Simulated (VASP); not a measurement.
# Sc2Al (P1) in VASP: a series of runs

The runs below take Sc2Al through single point, with r2SCAN.

All numbers are computed with VASP 6.6.1; they aren't measurements. Logs are shortened: lines on timing, memory, paths and dates and some standing lists are left out, and cuts for length are marked.

## 1. The cell of the first run

The typed cell holds 6 atoms: a = 4.898 Å, b = 4.931 Å, c = 6.175 Å, α = 89.64°, β = 91.18°, γ = 120.63°.

## 2. Single point, r2SCAN

POSCAR

```
Sc2Al
1.0
    4.8975982271     -0.0366055545     -0.0507007564
   -2.4805004536      4.2613745402      0.0154381728
   -0.0638490692     -0.0144138432      6.1747536439
Sc Al
4 2
Direct
    0.0011442837     -0.0220988435     -0.0005929822
    0.0200119774      0.0055233594      0.4920684052
    0.3284685611      0.6788900254      0.7567703594
    0.6601932642      0.3298386481      0.2615353841
    0.3262094397      0.6574383080      0.2443870971
    0.6627271114      0.3065041705      0.7347099420
```

INCAR.step1

```
ALGO = Normal ; EDIFF = 1E-5
ENCUT = 550 ; GGA = PE
GGA_COMPAT = False ; ISMEAR = 0
LASPH = True ; LCHARG = False
LREAL = False ; LWAVE = True
NBANDS = 34 ; NELM = 120
PREC = Accurate ; SIGMA = 0.1
```

INCAR.step2

```
ALGO = Normal ; EDIFF = 1E-6
ENCUT = 550 ; GGA_COMPAT = False
ISIF = 2 ; ISMEAR = 0
ISTART = 1 ; LASPH = True
LCHARG = False ; LMIXTAU = True
LREAL = False ; LWAVE = False
METAGGA = R2SCAN ; NBANDS = 34
NELM = 120 ; PREC = Accurate
SIGMA = 0.1
```

KPOINTS

```
k-points
0
Gamma
  1 1 1
```

Potentials or basis: VASP PAW PBE potentials, release 64 (Sc_sv, Al).

Command:

```console
cat potpaw_PBE.64/Sc_sv/POTCAR potpaw_PBE.64/Al/POTCAR > POTCAR
cp INCAR.step1 INCAR
mpirun -np 1 vasp_gam > vasp.out
cp INCAR.step2 INCAR
mpirun -np 1 vasp_gam > vasp.out
```

OUTCAR:

```text
EDIFF = 1E-6
   ENCUT = 550
   ISIF = 2
   ISMEAR = 0
   ISTART = 1
   LASPH = True
   LREAL = False
   METAGGA = R2SCAN
   NELM = 120
   PREC = Accurate

 ion  position               nearest neighbor table
   1  0.001  0.978  0.999-   2 3.04   3 3.09   5 3.12   2 3.14   3 3.19   4 3.19   4 3.20   5 3.25
                             5 3.25   6 3.26   6 3.26   6 3.28   3 3.34   4 3.39
   2  0.020  0.006  0.492-   1 3.04   6 3.07   4 3.08   1 3.14   3 3.15   5 3.17   4 3.19   5 3.21
                             6 3.21   4 3.23   5 3.27   3 3.29   6 3.33   3 3.37
   3  0.328  0.679  0.757-   6 2.67   6 2.81   5 3.01   6 3.02   1 3.09   2 3.15   5 3.17   1 3.19
                             2 3.29   1 3.34   2 3.37
   4  0.660  0.330  0.262-   5 2.81   5 2.82   5 2.85   6 2.92   2 3.08   1 3.19   2 3.19   1 3.20
                             2 3.23   6 3.26   1 3.39
   5  0.326  0.657  0.244-   4 2.81   4 2.82   4 2.85   3 3.01   1 3.12   3 3.17   2 3.17   2 3.21
                             1 3.25   1 3.25   2 3.27
   6  0.663  0.307  0.735-   3 2.67   3 2.81   4 2.92   3 3.02   2 3.07   2 3.21   4 3.26   1 3.26
                             1 3.26   1 3.28   2 3.33

  LATTYP: Found a triclinic cell.
 ALAT       =     4.8979974405
 B/A-ratio  =     1.0066897908
 C/A-ratio  =     1.2607398520
 COS(alpha) =     0.0063150947
 COS(beta)  =     0.0206722164
 COS(gamma) =     0.5095165334

  Lattice vectors:

 A1 = (   4.8975982271,  -0.0366055545,  -0.0507007564)
 A2 = (   2.4805004536,  -4.2613745402,  -0.0154381728)
 A3 = (   0.0638490692,   0.0144138432,  -6.1747536439)

Analysis of symmetry for initial positions (statically):
=====================================================================
 Subroutine PRICEL returns:
 Original cell was already a primitive cell.

 Routine SETGRP: Setting up the symmetry group for a
 triclinic supercell.

 Subroutine GETGRP returns: Found  1 space group operations
 (whereof  1 operations were pure point group operations)
 out of a pool of  2 trial point group operations.

The static configuration has the point symmetry C_1 .

Analysis of symmetry for dynamics (positions and initial velocities):
=====================================================================
 Subroutine PRICEL returns:
 Original cell was already a primitive cell.

 Routine SETGRP: Setting up the symmetry group for a
 triclinic supercell.

 Subroutine GETGRP returns: Found  1 space group operations
 (whereof  1 operations were pure point group operations)
 out of a pool of  2 trial point group operations.

The dynamic configuration has the point symmetry C_1 .

 Subroutine INISYM returns: Found  1 space group operations
 (whereof  1 operations are pure point group operations),
 and found     1 'primitive' translations

----------------------------------------------------------------------------------------

                                     Primitive cell

  volume of cell :     128.2950

  direct lattice vectors                    reciprocal lattice vectors
     4.897598227 -0.036605554 -0.050700756     0.205098800  0.119377121  0.002399456
    -2.480500454  4.261374540  0.015438173     0.001767497  0.235692848  0.000568459
    -0.063849069 -0.014413843  6.174753644     0.001679642  0.000390921  0.161968062

  length of vectors
     4.897997441  4.930764019  6.175100568     0.237322928  0.235700160  0.161977242

  position of ions in fractional coordinates (direct lattice)
     0.001144284  0.977901157  0.999407018
     0.020011977  0.005523359  0.492068405
     0.328468561  0.678890025  0.756770359
     0.660193264  0.329838648  0.261535384
     0.326209440  0.657438308  0.244387097
     0.662727111  0.306504170  0.734709942

  ion indices of the primitive-cell ions
   primitive index   ion index
                 1           1
                 2           2
                 3           3
                 4           4
                 5           5
                 6           6

----------------------------------------------------------------------------------------

 KPOINTS: k-points

Automatic generation of k-mesh.
 Grid dimensions read from file:
 generate k-points for:    1    1    1

 Generating k-lattice:

  Cartesian coordinates                     Fractional coordinates (reciprocal lattice)
     0.205098800  0.119377121  0.002399456     1.000000000 -0.000000000 -0.000000000
     0.001767497  0.235692848  0.000568459    -0.000000000  1.000000000 -0.000000000
     0.001679642  0.000390921  0.161968062     0.000000000 -0.000000000  1.000000000

  Length of vectors
     0.237322928  0.235700160  0.161977242

  Shift w.r.t. Gamma in fractional coordinates (k-lattice)
     0.000000000  0.000000000  0.000000000

 Subroutine IBZKPT returns following result:
 ===========================================

 Found      1 irreducible k-points:

 Following reciprocal coordinates:
            Coordinates               Weight
  0.000000  0.000000  0.000000      1.000000
   k-points           NKPTS =      1   k-points in BZ     NKDIM =      1   number of bands    NBANDS=     34
   number of dos      NEDOS =    301   number of ions     NIONS =      6
   total plane-waves  NPLWV =  76800
   dimension x,y,z NGX =    40 NGY =   40 NGZ =   48
   dimension x,y,z NGXF=    80 NGYF=   80 NGZF=   96
   ions per type =               4   2
   NGX,Y,Z   is equivalent  to a cutoff of  13.58, 13.49, 12.92 a.u.
   NGXF,Y,Z  is equivalent  to a cutoff of  27.15, 26.97, 25.85 a.u.
 SYSTEM =  unknown system
   PREC   = accura    normal or accurate (medium, high low for compatibility)
   ISTART =      1    job   : 0-new  1-cont  2-samecut
   ICHARG =      0    charge: 1-file 2-atom 10-const
   ISPIN  =      1    spin polarized calculation?
   LNONCOLLINEAR =      F non collinear calculations
   LSORBIT =      F    spin-orbit coupling
   LASPH  =      T    aspherical Exc in radial PAW
   ENCUT  =  550.0 eV  40.42 Ry    6.36 a.u.   9.37  9.43 11.81*2*pi/ulx,y,z
   NELM   =    120;   NELMIN=  2; NELMDL=  0     # of ELM steps
   EDIFF  = 0.1E-05   stopping-criterion for ELM
   LREAL  =      F    real-space projection
   EDIFFG = 0.1E-04   stopping-criterion for IOM
   NSW    =      0    number of steps for IOM
   IBRION =     -1    ionic relax: 0-MD 1-quasi-New 2-CG
   NFREE  =      0    steps in history (QN), initial steepest desc. (CG)
   ISIF   =      2    stress and relaxation
   ISYM   =      2    0-nonsym 1-usesym 2-fastsym
   POTIM  = 0.5000    time-step for ionic-motion
   TEBEG  =    0.0;   TEEND  =   0.0 temperature during run
   PSTRESS=    0.0 pullay stress
   NELECT =      50.0000    total number of electrons
   NUPDOWN=      -1.0000    fix difference up-down
   EMIN   =  10.00;   EMAX   =-10.00  energy-range for DOS
   EFERMI =   0.00;   METHOD = LEGACY
   ISMEAR =     0;   SIGMA  =   0.10  broadening in eV -4-tet -1-fermi 0-gaus
   EFERMI_NEDOS =   21; number of points for ismear=-14 and -15
   IALGO  =     38    algorithm
   IMIX   =      4    mixing-type and parameters
     AMIX     =   0.40;   BMIX     =  1.00
     AMIX_MAG =   1.60;   BMIX_MAG =  1.00
  volume/ion in A,a.u.               =      21.38       144.30
  Fermi-wavevector in a.u.,A,eV,Ry     =   1.195808  2.259750 19.455750  1.429957
  Thomas-Fermi vector in A             =   2.331764
   LORBIT       =      0    0 simple, 1 ext, 2 COOP (PROOUT), +10 PAW based schemes
   METAGGA = R2SCAN    functional components
   LHFCALC =     F    Hartree Fock is set to
   AEXX    =    0.0000 exact exchange contribution
   IVDW    =     0    specifies the selected vdW correction
   LEPSILON=     F    determine dielectric tensor
   LRPA    =     F    only Hartree local field effects (RPA)
 non-spin polarized calculation
 Gauss-broadening in eV      SIGMA  =   0.10
  energy-cutoff  :      550.00
  volume of cell :      128.30
 maximum number of plane-waves:      1882
 NGX is ok and might be reduce to    40
   NGX = 19   NGY = 19   NGZ = 23

 number of electron      49.9999999 magnetization

 Free energy of the ion-electron system (eV)
  ---------------------------------------------------
  ext. energy  EPLUGINS =         0.00000000
  ---------------------------------------------------
  free energy    TOTEN  =       -59.95167908 eV

  energy without entropy =      -59.89885388  energy(sigma->0) =      -59.92526648

 E-fermi :   4.7731     XC(G=0): -10.6108

 val. band max:        4.6859775108   @ k =   0.0000   0.0000   0.0000
 cond. band min:       4.8602154184   @ k =   0.0000   0.0000   0.0000
 fundamental gap:      0.1742379076
 Fermi energy:         4.7730965620

 k-point     1 :       0.0000    0.0000    0.0000
  band No.  band energies     occupation
      1     -46.2552      2.00000
      2     -46.1781      2.00000
      3     -45.9108      2.00000
      4     -45.9040      2.00000
      5     -24.0768      2.00000
      6     -24.0339      2.00000
[... 26 lines left out ...]
     33       8.1557      0.00000
     34       8.3749      0.00000

------------------------ aborting loop because EDIFF is reached ----------------------------------------

  FORCE on cell =-STRESS in cart. coord.  units (eV):
  Direction    XX          YY          ZZ          XY          YZ          ZX
  --------------------------------------------------------------------------------------
  -------------------------------------------------------------------------------------
  Total      -11.6180542     -8.2810240     -2.1095837      1.3126080      0.0863186      0.9090543
  in kB     -145.0888658   -103.4152846    -26.3449537     16.3921432      1.0779654     11.3524742
  external PRESSURE =     -91.6163680 kB  Pullay stress =       0.0000000 kB

 VOLUME and BASIS-vectors are now :
 -----------------------------------------------------------------------------
  energy-cutoff  :      550.00
  volume of cell :      128.30
      direct lattice vectors                 reciprocal lattice vectors
     4.897598227 -0.036605554 -0.050700756     0.205098800  0.119377121  0.002399456
    -2.480500454  4.261374540  0.015438173     0.001767497  0.235692848  0.000568459
    -0.063849069 -0.014413843  6.174753644     0.001679642  0.000390921  0.161968062

 POSITION                                       TOTAL-FORCE (eV/Angst)
 -----------------------------------------------------------------------------------
     -2.48389      4.15276      6.18613        -0.195519      0.659807      0.133724
      0.05289      0.01571      3.03747        -0.305497     -0.356474      0.829528
     -0.12360      2.87007      4.66670         0.459766     -0.589743     -0.620258
      2.39850      1.37763      1.58654         0.470256     -0.582069     -0.791419
     -0.04874      2.78613      1.50264        -0.156457      0.370948      0.089777
      2.43858      1.27128      4.50778        -0.272549      0.497532      0.358648
 -----------------------------------------------------------------------------------
    total drift:                               -0.000039     -0.000844     -0.000835

  FREE ENERGIE OF THE ION-ELECTRON SYSTEM (eV)
  ---------------------------------------------------
  free  energy   TOTEN  =       -59.9516790776 eV

  energy  without entropy=      -59.8988538850  energy(sigma->0) =      -59.92526648
```

It took 76 s on 1 thread of Oxide Virtual Turin-like, shared host; peak memory 0.23 GiB.

What came out:

```yaml
Free_energy: -59.9517 eV
Pressure: -9.2 GPa
Largest_force: 1.089 eV/Å
```

Forces in eV/Å, atoms in the order of the input:
```
Sc  -0.196  0.660  0.134
Sc  -0.305 -0.356  0.830
Sc   0.460 -0.590 -0.620
Sc   0.470 -0.582 -0.791
Al  -0.156  0.371  0.090
Al  -0.273  0.498  0.359
```

Stress tensor (GPa, compression positive):
```
-14.51   1.64   1.14
  1.64 -10.34   0.11
  1.14   0.11  -2.63
```

Levels at points of the mesh, in eV from the Fermi level:
```
           k point  band 23  band 24  band 25  band 26  band 27  band 28
(0.00, 0.00, 0.00)    -0.42    -0.35    -0.09     0.09     0.57     0.62
```

Caveat: the k points lie up to 1.48 Å⁻¹ apart, too coarse for converged energies, forces and pressures; the PAW data sets were made with another functional, which shifts forces and pressure a little.

## 3. Single point, r2SCAN

POSCAR is that of step 2.

INCAR.step1

```
SYSTEM = Sc2Al
  PREC = Accurate
  ENCUT = 550
  ISMEAR = 0
  SIGMA = 0.1
  LREAL = .False.
  LASPH = .True.
  NELM = 120
  NBANDS = 34
  GGA = PE
  ALGO = Normal
  EDIFF = 1E-5
  LWAVE = .True.
  LCHARG = .False.
  GGA_COMPAT = .False.
```

INCAR.step2

```
SYSTEM = Sc2Al
  PREC = Accurate
  ENCUT = 550
  EDIFF = 1E-6
  ISMEAR = 0
  SIGMA = 0.1
  LREAL = .False.
  LASPH = .True.
  NELM = 120
  ALGO = Normal
  ISIF = 2
  LWAVE = .False.
  LCHARG = .False.
  METAGGA = R2SCAN
  LMIXTAU = .True.
  NBANDS = 34
  ISTART = 1
  GGA_COMPAT = .False.
```

KPOINTS

```
Automatic mesh
0
Gamma
  2 2 1
  0 0 0
```

Potentials or basis: VASP PAW PBE potentials, release 64 (Sc_sv, Al).

Command:

```console
cat potpaw_PBE.64/Sc_sv/POTCAR potpaw_PBE.64/Al/POTCAR > POTCAR
cp INCAR.step1 INCAR
mpirun -np 1 vasp_std > vasp.out
cp INCAR.step2 INCAR
mpirun -np 1 vasp_std > vasp.out
```

It took 2.1 min on 1 thread of Oxide Virtual Turin-like, shared host; peak memory 0.24 GiB.

Results (log left out):

| Property | Result |
| --- | --- |
| Free energy | -60.5912 eV |
| Pressure | 1.7 GPa |
| Largest force | 1.168 eV/Å |

Forces in eV/Å, atoms in the order of the input:
```
Sc  -0.332  0.574 -0.284
Sc  -0.543 -0.430  0.215
Sc   0.601 -0.990 -0.152
Sc   0.314 -0.129 -0.309
Al   0.171  0.121  0.125
Al  -0.211  0.854  0.405
```

Stress tensor (GPa, compression positive):
```
0.02 1.47 1.01
1.47 1.26 0.13
1.01 0.13 3.96
```

Levels at points of the mesh, in eV from the Fermi level:
```tsv
k point	band 21	band 22	band 23	band 24	band 25	band 26	band 27	band 28	band 29	band 30
(0.00, 0.00, 0.00)	-1.45	-0.41	-0.31	-0.14	-0.05	0.04	0.44	0.47	2.21	2.31
(0.50, 0.00, 0.00)	-1.13	-0.78	-0.67	-0.65	-0.26	0.51	0.87	1.41	1.49	1.69
(0.00, 0.50, 0.00)	-1.12	-0.78	-0.69	-0.59	-0.28	0.53	0.96	1.41	1.48	1.71
(0.50, 0.50, 0.00)	-1.18	-0.75	-0.66	-0.53	-0.19	0.53	0.79	1.43	1.53	1.69
```

Caveat: the k points lie up to 1.02 Å⁻¹ apart, too coarse for converged energies, forces and pressures; the PAW data sets were made with another functional, which shifts forces and pressure a little.
